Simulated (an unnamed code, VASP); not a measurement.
# Two plane-wave programs on Hf2Si

```
CELL_PARAMETERS angstrom
-3.27535 3.27535 2.58282
3.27535 -3.27535 2.58282
3.27535 3.27535 -2.58282
ATOMIC_POSITIONS crystal
Hf 0.84351 0.65649 0.50000
Hf 0.34351 0.84351 0.18703
Hf 0.15649 0.34351 0.50000
Hf 0.65649 0.15649 0.81297
Si 0.75000 0.75000 0.00000
Si 0.25000 0.25000 0.00000
```

Alike in both runs: task single point; functional PBEsol; k mesh 10 × 10 × 10; occupations fermi-dirac, width 0.2 eV; no spin polarisation.

|  | VASP | unnamed code |
| --- | --- | --- |
| version | VASP 6.6.1 | unnamed code |
| potentials or method | VASP PAW PBE potentials, release 64 (Hf_pv, Si) | scalar-relativistic, plane waves, PAW |
| plane-wave cutoff (eV) | 520 | 420 |
| valence electrons in the cell | 48 | 112 |

```tsv
	VASP	unnamed code	unnamed code less VASP
gap on the k mesh at the Fermi level (eV)	none	none	-
pressure (GPa)	-2.3	-2.2	+0.19
traceless stress, the component that is largest in VASP (GPa)	0.67	0.69	+0.021
rms of the force components (eV/Å)	0.069	0.073	+0.0043
```

VASP's potentials were made for PBE, not for PBEsol. Atom by atom the forces differ by 0.004 eV/Å (rms over components). A gap of «none» marks a metal or a gap that the smearing closes. The functional is the same, so the differences come from potentials, cutoffs and numerics. VASP's potentials hold 48 valence electrons a cell and the unnamed code's 112, so a difference there can come from the potentials and not from the codes.

Spin-orbit coupling is off throughout.

How long it took:

|  | VASP | unnamed code |
| --- | --- | --- |
| wall time | not given | 45 s |
| run on | 1 core | 1 thread |
| processor | Intel Xeon 8259CL | Intel Xeon at 2.7 GHz |
| launch command | `mpirun -np 1 vasp_std > vasp.out` | `dft run input.yaml --threads 1 --pin off --max-ram 2560MiB --backend cpu --events-out ev --progress --plain --runs-dir out` |

Each run was timed once on a shared host, so it is rough. A time includes anything else that the run computed. The unnamed code was a development build.
